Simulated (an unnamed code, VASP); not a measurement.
# One calculation of Cs, two programs

INCAR

```
  ALGO = Normal
  EDIFF = 1E-6
  ENCUT = 520
  ISIF = 2
  ISMEAR = -1
  LASPH = True
  LCHARG = False
  LREAL = False
  LWAVE = False
  NBANDS = 10
  NELM = 80
  PREC = Accurate
  SIGMA = 0.08
```

File KPOINTS:

```
k-points
0
Gamma
  8 8 8
```

File POSCAR:

```
Cs
1.0
    0.0000000000      3.9483357400      3.9483357400
    3.9483357400      0.0000000000      3.9483357400
    3.9483357400      3.9483357400      0.0000000000
Cs
1
Direct
    0.0000000000      0.0000000000      0.0000000000
```

Input for the unnamed code:

```yaml
crystal:
  lattice:
    - [0.0, 3.94833574, 3.94833574]
    - [3.94833574, 0.0, 3.94833574]
    - [3.94833574, 3.94833574, 0.0]
  atoms:
    - { symbol: Cs, position: [0.0, 0.0, 0.0] }
kpoints:
  mp_grid: { grid: [8, 8, 8] }
scf:
  occupations: { method: fermi_dirac, width: 0.08 }
hamiltonian:
  xc: lda
  pseudopotentials:
    kind: all_electron
    lapw: { basis_error: 0.00025, muffin_tin_radii: { Cs: 1.675 } }
output:
  forces: true
  stress: true
  eigenvalues: true
```

Alike in both runs: task single point; functional LDA; k mesh 8 × 8 × 8; occupations fermi-dirac, width 0.08 eV; no spin polarisation.

|  | VASP | unnamed code |
| --- | --- | --- |
| version | VASP 6.6.1 | unnamed code |
| potentials or method | VASP PAW LDA potentials, release 64 (Cs_sv), cutoff 520 eV | all-electron LAPW, scalar-relativistic |

```csv
,VASP,unnamed code,unnamed code less VASP
pressure (GPa),-0.4,-0.4,+0.01
```

LDA's correlation is that of Perdew and Zunger in VASP and of Perdew and Wang (1992) in the unnamed code. The unnamed code ran all-electron here, and VASP with PAW potentials.

Spin-orbit coupling is off throughout.

Run times:

|  | unnamed code | VASP |
| --- | --- | --- |
| wall time | 3.7 s | not given |
| run on | 1 thread | 1 core |
| processor | not recorded | Intel Xeon Platinum 8259CL (Skylake/Cascade Lake) |
| launch command | `dft run input.yaml --threads 1 --pin off --max-ram 2048MiB --backend cpu --events-out ev --progress --plain --runs-dir out` | `mpirun -np 1 vasp_std > vasp.out` |

Each run was timed once on a shared host, so it is rough. A run may also have computed things that aren't shown. The unnamed code was a development build. These times show the scale of the cost.
